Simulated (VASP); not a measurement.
# Cu (Fm-3m) in VASP: further runs

The runs below take Cu through relaxation of cell and atoms, single point, with LDA.

Everything below comes from runs of VASP 6.6.1. Logs are shortened: lines on timing, memory, paths and dates and some standing lists are left out, and cuts for length are marked.

## 1. The cell of the first run

It takes space group Fm-3m (No. 225, cubic). The conventional cell has a = 3.615 Å, b = 3.615 Å, c = 3.615 Å, α = 90.00°, β = 90.00°, γ = 90.00°. Cu (site symmetry m-3m) has 12 Cu at 2.56 Å within 3.4 Å.

## 2. Relaxation of cell and atoms, LDA

INCAR reads:

```
SYSTEM = Cu
ALGO = Normal ; EDIFF = 1E-7
EDIFFG = -0.03 ; ENCUT = 600
GGA = CA ; GGA_COMPAT = .False.
IBRION = 2 ; ISIF = 3
ISMEAR = -1 ; LASPH = .True.
LCHARG = .False. ; LREAL = .False.
LWAVE = .False. ; NELM = 120
NELMIN = 4 ; NSW = 80
PREC = Accurate ; SIGMA = 0.05
```

KPOINTS reads:

```
k-points
0
Gamma
  11 11 11
  0 0 0
```

POSCAR reads:

```
Cu
1.0
    0.0000000000      1.8075000000      1.8075000000
    1.8075000000      0.0000000000      1.8075000000
    1.8075000000      1.8075000000      0.0000000000
Cu
1
Direct
    0.0000000000      0.0000000000      0.0000000000
```

Potentials or basis: VASP PAW LDA potentials, release 64 (Cu).

On the command line:

```bash
cat potpaw_LDA.64/Cu/POTCAR > POTCAR
mpirun -np 1 vasp_std > vasp.out
```

OUTCAR:

```text
SYSTEM = Cu
   EDIFF = 1E-7
   EDIFFG = -0.03
   ENCUT = 600
   GGA = CA
   IBRION = 2
   ISIF = 3
   ISMEAR = -1
   LASPH = .True.
   LREAL = .False.
   NELM = 120
   NELMIN = 4
   NSW = 80
   PREC = Accurate

 ion  position               nearest neighbor table
   1  0.000  0.000  0.000-

  LATTYP: Found a face centered cubic cell.
 ALAT       =     3.6150000000

  Lattice vectors:

 A1 = (   0.0000000000,   1.8075000000,   1.8075000000)
 A2 = (   1.8075000000,   0.0000000000,   1.8075000000)
 A3 = (   1.8075000000,   1.8075000000,   0.0000000000)

Analysis of symmetry for initial positions (statically):
=====================================================================
 Subroutine PRICEL returns:
 Original cell was already a primitive cell.

 Routine SETGRP: Setting up the symmetry group for a
 face centered cubic supercell.

 Subroutine GETGRP returns: Found 48 space group operations
 (whereof 48 operations were pure point group operations)
 out of a pool of 48 trial point group operations.

The static configuration has the point symmetry O_h .

Analysis of symmetry for dynamics (positions and initial velocities):
=====================================================================
 Subroutine PRICEL returns:
 Original cell was already a primitive cell.

 Routine SETGRP: Setting up the symmetry group for a
 face centered cubic supercell.

 Subroutine GETGRP returns: Found 48 space group operations
 (whereof 48 operations were pure point group operations)
 out of a pool of 48 trial point group operations.

The dynamic configuration has the point symmetry O_h .

 Subroutine INISYM returns: Found 48 space group operations
 (whereof 48 operations are pure point group operations),
 and found     1 'primitive' translations

----------------------------------------------------------------------------------------

                                     Primitive cell

  volume of cell :      11.8104

  direct lattice vectors                    reciprocal lattice vectors
     0.000000000  1.807500000  1.807500000    -0.276625173  0.276625173  0.276625173
     1.807500000  0.000000000  1.807500000     0.276625173 -0.276625173  0.276625173
     1.807500000  1.807500000  0.000000000     0.276625173  0.276625173 -0.276625173

  length of vectors
     2.556191014  2.556191014  2.556191014     0.479128854  0.479128854  0.479128854

  position of ions in fractional coordinates (direct lattice)
     0.000000000  0.000000000  0.000000000

  ion indices of the primitive-cell ions
   primitive index   ion index
                 1           1

----------------------------------------------------------------------------------------

 KPOINTS: k-points

Automatic generation of k-mesh.
 Grid dimensions read from file:
 generate k-points for:   11   11   11

 Generating k-lattice:

  Cartesian coordinates                     Fractional coordinates (reciprocal lattice)
    -0.025147743  0.025147743  0.025147743     0.090909091  0.000000000  0.000000000
     0.025147743 -0.025147743  0.025147743     0.000000000  0.090909091  0.000000000
     0.025147743  0.025147743 -0.025147743     0.000000000  0.000000000  0.090909091

  Length of vectors
     0.043557169  0.043557169  0.043557169

  Shift w.r.t. Gamma in fractional coordinates (k-lattice)
     0.000000000  0.000000000  0.000000000

 Subroutine IBZKPT returns following result:
 ===========================================

 Found     56 irreducible k-points:

 Following reciprocal coordinates:
            Coordinates               Weight
  0.000000  0.000000  0.000000      1.000000
  0.090909  0.000000  0.000000      8.000000
  0.181818  0.000000  0.000000      8.000000
  0.272727  0.000000  0.000000      8.000000
  0.363636  0.000000  0.000000      8.000000
  0.454545  0.000000  0.000000      8.000000
[... 16 lines left out ...]
 -0.272727  0.181818  0.000000     24.000000
 -0.181818  0.181818  0.000000     12.000000
 [... further k-points ...]
   k-points           NKPTS =     56   k-points in BZ     NKDIM =     56   number of bands    NBANDS=      9
   number of dos      NEDOS =    301   number of ions     NIONS =      1
   total plane-waves  NPLWV =   8000
   dimension x,y,z NGX =    20 NGY =   20 NGZ =   20
   dimension x,y,z NGXF=    40 NGYF=   40 NGZF=   40
   ions per type =               1
   NGX,Y,Z   is equivalent  to a cutoff of  13.01, 13.01, 13.01 a.u.
   NGXF,Y,Z  is equivalent  to a cutoff of  26.01, 26.01, 26.01 a.u.
 SYSTEM =  Cu
   PREC   = accura    normal or accurate (medium, high low for compatibility)
   ISTART =      0    job   : 0-new  1-cont  2-samecut
   ICHARG =      2    charge: 1-file 2-atom 10-const
   ISPIN  =      1    spin polarized calculation?
   LNONCOLLINEAR =      F non collinear calculations
   LSORBIT =      F    spin-orbit coupling
   LASPH  =      T    aspherical Exc in radial PAW
   ENCUT  =  600.0 eV  44.10 Ry    6.64 a.u.   5.11  5.11  5.11*2*pi/ulx,y,z
   NELM   =    120;   NELMIN=  4; NELMDL= -5     # of ELM steps
   EDIFF  = 0.1E-06   stopping-criterion for ELM
   LREAL  =      F    real-space projection
   EDIFFG = -.3E-01   stopping-criterion for IOM
   NSW    =     80    number of steps for IOM
   IBRION =      2    ionic relax: 0-MD 1-quasi-New 2-CG
   NFREE  =      1    steps in history (QN), initial steepest desc. (CG)
   ISIF   =      3    stress and relaxation
   ISYM   =      2    0-nonsym 1-usesym 2-fastsym
   POTIM  = 0.5000    time-step for ionic-motion
   TEBEG  =    0.0;   TEEND  =   0.0 temperature during run
   PSTRESS=    0.0 pullay stress
   NELECT =      11.0000    total number of electrons
   NUPDOWN=      -1.0000    fix difference up-down
   EMIN   =  10.00;   EMAX   =-10.00  energy-range for DOS
   EFERMI =   0.00;   METHOD = LEGACY
   ISMEAR =    -1;   SIGMA  =   0.05  broadening in eV -4-tet -1-fermi 0-gaus
   EFERMI_NEDOS =   21; number of points for ismear=-14 and -15
   IALGO  =     38    algorithm
   IMIX   =      4    mixing-type and parameters
     AMIX     =   0.40;   BMIX     =  1.00
     AMIX_MAG =   1.60;   BMIX_MAG =  1.00
  volume/ion in A,a.u.               =      11.81        79.70
  Fermi-wavevector in a.u.,A,eV,Ry     =   1.598763  3.021224 34.777078  2.556043
  Thomas-Fermi vector in A             =   2.696162
   LORBIT       =      0    0 simple, 1 ext, 2 COOP (PROOUT), +10 PAW based schemes
   GGA     = CA    functional components
   LHFCALC =     F    Hartree Fock is set to
   AEXX    =    0.0000 exact exchange contribution
   IVDW    =     0    specifies the selected vdW correction
   LEPSILON=     F    determine dielectric tensor
   LRPA    =     F    only Hartree local field effects (RPA)
 conjugate gradient relaxation of ions
 non-spin polarized calculation
  energy-cutoff  :      600.00
  volume of cell :       11.81
 maximum number of plane-waves:       411
   NGX = 11   NGY = 11   NGZ = 11

--------------------------------------- Ionic step        1  -------------------------------------------

 number of electron      11.0000001 magnetization

 Free energy of the ion-electron system (eV)
  ---------------------------------------------------
  ext. energy  EPLUGINS =         0.00000000
  ---------------------------------------------------
  free energy    TOTEN  =        -4.67944593 eV

  energy without entropy =       -4.67799714  energy(sigma->0) =       -4.67872153

------------------------ aborting loop because EDIFF is reached ----------------------------------------

  FORCE on cell =-STRESS in cart. coord.  units (eV):
  Direction    XX          YY          ZZ          XY          YZ          ZX
  --------------------------------------------------------------------------------------
  -------------------------------------------------------------------------------------
  Total       -0.8811331     -0.8811331     -0.8811331      0.0000000     -0.0000000      0.0000000
  in kB     -119.5328203   -119.5328203   -119.5328203      0.0000000     -0.0000000      0.0000000
  external PRESSURE =    -119.5328203 kB  Pullay stress =       0.0000000 kB

 VOLUME and BASIS-vectors are now :
 -----------------------------------------------------------------------------
  energy-cutoff  :      600.00
  volume of cell :       11.81
      direct lattice vectors                 reciprocal lattice vectors
     0.000000000  1.807500000  1.807500000    -0.276625173  0.276625173  0.276625173
     1.807500000  0.000000000  1.807500000     0.276625173 -0.276625173  0.276625173
     1.807500000  1.807500000  0.000000000     0.276625173  0.276625173 -0.276625173
[... 36 lines left out ...]
 POSITION                                       TOTAL-FORCE (eV/Angst)
 -----------------------------------------------------------------------------------
      1.73067      1.73067      0.00000         0.000000      0.000000      0.000000
 -----------------------------------------------------------------------------------
    total drift:                               -0.000000     -0.000000      0.000000

  FREE ENERGIE OF THE ION-ELECTRON SYSTEM (eV)
  ---------------------------------------------------
  free  energy   TOTEN  =        -4.6972297007 eV

  energy  without entropy=       -4.6957114186  energy(sigma->0) =       -4.69647056

--------------------------------------- Ionic step        3  -------------------------------------------

 number of electron      11.0000000 magnetization

 Free energy of the ion-electron system (eV)
  ---------------------------------------------------
  ext. energy  EPLUGINS =         0.00000000
  ---------------------------------------------------
  free energy    TOTEN  =        -4.71534924 eV

  energy without entropy =       -4.71394503  energy(sigma->0) =       -4.71464713

 E-fermi :   8.4310     XC(G=0): -13.5642

 val. band max:        8.3187485941   @ k =   0.4545   0.2727   0.0000
 cond. band min:       8.5266782747   @ k =   0.4545   0.3636   0.0000
 fundamental gap:      0.2079296806
 Fermi energy:         8.4309903563

 k-point     1 :       0.0000    0.0000    0.0000
  band No.  band energies     occupation
      1      -1.6015      2.00000
      2       5.0278      2.00000
      3       5.0278      2.00000
      4       5.0278      2.00000
      5       5.9723      2.00000
      6       5.9723      2.00000
      7      31.6502      0.00000
      8      34.7419      0.00000
      9      34.7419      0.00000

 k-point     2 :       0.0909    0.0000    0.0000
  band No.  band energies     occupation
      1      -1.2844      2.00000
      2       4.9576      2.00000
      3       5.0891      2.00000
      4       5.0891      2.00000
      5       5.9494      2.00000
      6       5.9494      2.00000
      7      29.7386      0.00000
      8      32.6638      0.00000
      9      33.9542      0.00000
[... 253 lines left out ...]
 k-point    24 :      -0.1818    0.1818    0.0000
  band No.  band energies     occupation
      1       1.4628      2.00000
      2       4.5058      2.00000
      3       5.0961      2.00000
      4       5.5846      2.00000
      5       5.6063      2.00000
      6       6.6874      2.00000
      7      22.3709      0.00000
      8      23.1816      0.00000
      9      33.4487      0.00000

 [... further k-points ...]

------------------------ aborting loop because EDIFF is reached ----------------------------------------

  FORCE on cell =-STRESS in cart. coord.  units (eV):
  Direction    XX          YY          ZZ          XY          YZ          ZX
  --------------------------------------------------------------------------------------
  -------------------------------------------------------------------------------------
  Total       -0.0039208     -0.0039208     -0.0039208      0.0000000      0.0000000      0.0000000
  in kB       -0.5749512     -0.5749512     -0.5749512      0.0000000      0.0000000      0.0000000
  external PRESSURE =      -0.5749512 kB  Pullay stress =       0.0000000 kB

 VOLUME and BASIS-vectors are now :
 -----------------------------------------------------------------------------
  energy-cutoff  :      600.00
  volume of cell :       10.93
      direct lattice vectors                 reciprocal lattice vectors
     0.000000000  1.761192518  1.761192518    -0.283898549  0.283898549  0.283898549
     1.761192518 -0.000000000  1.761192518     0.283898549 -0.283898549  0.283898549
     1.761192518  1.761192518  0.000000000     0.283898549  0.283898549 -0.283898549

 POSITION                                       TOTAL-FORCE (eV/Angst)
 -----------------------------------------------------------------------------------
      0.00000      0.00000      0.00000        -0.000000     -0.000000      0.000000
 -----------------------------------------------------------------------------------
    total drift:                                0.000000     -0.000000      0.000000

  FREE ENERGIE OF THE ION-ELECTRON SYSTEM (eV)
  ---------------------------------------------------
  free  energy   TOTEN  =        -4.7153492378 eV

  energy  without entropy=       -4.7139450307  energy(sigma->0) =       -4.71464713

 reached required accuracy - stopping structural energy minimisation
```

Run time: 15 s. Hardware: 1 thread of Intel Xeon 8481C, shared host; peak memory 0.13 GiB.

What came out:

| Quantity | Value |
| --- | --- |
| Free energy | -4.7153 eV |
| Relaxed volume | 10.93 Å³/atom |
| Relaxed cell | a = 2.491 Å, b = 2.491 Å, c = 2.491 Å, α = 60.00°, β = 60.00°, γ = 60.00° |
| Space group after relaxing (to 0.1 Å) | Fm-3m (No. 225) |
| Energy gained by relaxing | 35.9 meV/atom |
| Ionic steps | 3 |
| Pressure after relaxing | -0.1 GPa |
| Band gap on the k mesh | zero (an odd number of electrons rules out a gap without spin polarisation) |

The path:
| step | energy change (eV) | largest force (eV/Å) | pressure (GPa) | volume (Å³) |
| --- | --- | --- | --- | --- |
| 1 | 0.0000 | 0.0000 | -11.95 | 11.81 |
| 2 | -0.0178 | 0.0000 | 11.03 | 10.37 |
| 3 | -0.0359 | 0.0000 | -0.06 | 10.93 |

Final structure:
```
Cu
1.0
     0.00000    1.76119    1.76119
     1.76119    0.00000    1.76119
     1.76119    1.76119    0.00000
Cu
1
Direct
  0.00000 0.00000 0.00000
```

Levels at points of the mesh, in eV from the Fermi level:
```tsv
k point	band 2	band 3	band 4	band 5	band 6	band 7	band 8	band 9
(0.00, 0.00, 0.00)	-3.40	-3.40	-3.40	-2.46	-2.46	23.22	26.31	26.31
```

LDA usually gives volumes a few per cent too small. Zero-point motion and thermal expansion aren't in these numbers.

[end of part 1 of 2]

The gap in the log of VASP goes by the Fermi energy; the results here count the filled bands.